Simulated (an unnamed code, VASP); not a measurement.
# One calculation of Si, two programs

INCAR

```
SYSTEM = Si
ALGO     = Normal         ! electronic algorithm
EDIFF    = 1E-6           ! SCF threshold, eV
EDIFFG   = -0.04          ! ionic threshold
ENCUT    = 600            ! plane-wave cutoff, eV
GGA      = PE             ! functional
IBRION   = 2              ! ionic algorithm
ISIF     = 3              ! what is computed and relaxed
ISMEAR   = 0              ! smearing method
LASPH    = .True.         ! aspherical terms in the spheres
LCHARG   = .False.        ! write CHGCAR
LREAL    = .False.        ! projectors in reciprocal space
LWAVE    = .False.        ! write WAVECAR
NELM     = 80             ! most SCF steps
NSW      = 90             ! ionic steps
PREC     = Accurate       ! precision mode
SIGMA    = 0.1            ! smearing width, eV
```

The input KPOINTS:

```
k-points
0
Gamma
  4 4 4
  0 0 0
```

POSCAR

```
Si
1.0
    6.2721933000      0.0000000000      0.0000000000
    0.0000000000      6.2721933000      0.0000000000
    0.0000000000      0.0000000000      4.3209753500
Si
10
Direct
    0.0522067900      0.7431133300      0.3319454500
    0.9477932100      0.2568866700      0.3319454500
    0.7568866700      0.5522067900      0.3319454500
    0.2431133300      0.4477932100      0.3319454500
    0.4477932100      0.2431133300      0.6680545500
    0.5522067900      0.7568866700      0.6680545500
    0.7431133300      0.0522067900      0.6680545500
    0.2568866700      0.9477932100      0.6680545500
    0.0000000000      0.0000000000      0.0000000000
    0.5000000000      0.5000000000      0.0000000000
```

Input for the unnamed code:

```yaml
crystal:
  lattice:
    - [6.2721933, 0.0, 0.0]
    - [0.0, 6.2721933, 0.0]
    - [0.0, 0.0, 4.32097535]
  atoms:
    - { symbol: Si, position: [0.05220679, 0.74311333, 0.33194545] }
    - { symbol: Si, position: [0.94779321, 0.25688667, 0.33194545] }
    - { symbol: Si, position: [0.75688667, 0.55220679, 0.33194545] }
    - { symbol: Si, position: [0.24311333, 0.44779321, 0.33194545] }
    - { symbol: Si, position: [0.44779321, 0.24311333, 0.66805455] }
    - { symbol: Si, position: [0.55220679, 0.75688667, 0.66805455] }
    - { symbol: Si, position: [0.74311333, 0.05220679, 0.66805455] }
    - { symbol: Si, position: [0.25688667, 0.94779321, 0.66805455] }
    - { symbol: Si, position: [0.0, 0.0, 0.0] }
    - { symbol: Si, position: [0.5, 0.5, 0.0] }
basis:
  ecutwfc: 420
kpoints:
  mp_grid: { grid: [4, 4, 4] }
hamiltonian:
  xc: pbe
scf:
  occupations: { method: gaussian, width: 0.1 }
  lower_state_search: "off"
output:
  forces: true
  stress: true
  eigenvalues: true
relax:
  adjacent_minimum: "off"
  f_tol: 0.04
  max_steps: 70
  cell: { stress_tol: 0.4 }
```

Alike in both runs: task relaxation of cell and atoms; functional PBE; k mesh 4 × 4 × 4; occupations gaussian, width 0.1 eV; no spin polarisation.

```csv
,VASP,unnamed code
version,VASP 6.6.1,unnamed code
potentials or method,"VASP PAW PBE potentials, release 64 (Si)","scalar-relativistic, plane waves, PAW"
plane-wave cutoff (eV),600,420
valence electrons in the cell,40,40
```

|  | VASP | unnamed code | unnamed code less VASP |
| --- | --- | --- | --- |
| gap on the k mesh at the Fermi level, each at its own relaxed structure (eV) | none | none | - |
| relaxed volume (Å³/atom) | 21.67 | 21.67 | -0.003 |
| relaxed length of the cell vector where the two differ most in proportion (Å) | 5.294 | 5.275 | -0.0185 |

A gap of «none» marks a metal or a gap that the smearing closes.

The k mesh is coarse, so the values compare programs but aren't converged. Noted on VASP's run: the volume moved by over 15 %.

Run times:

- unnamed code: 98 s of wall time on 1 thread of an Arm Neoverse V1, started by `dft run input.yaml --threads 1 --pin off --max-ram 2560MiB --backend cpu --events-out ev --progress --plain --runs-dir out`.

Each time is that of a single run on a shared host, so it is rough. The unnamed code's time covers its whole relaxation, of 10 steps. The unnamed code was a development build.
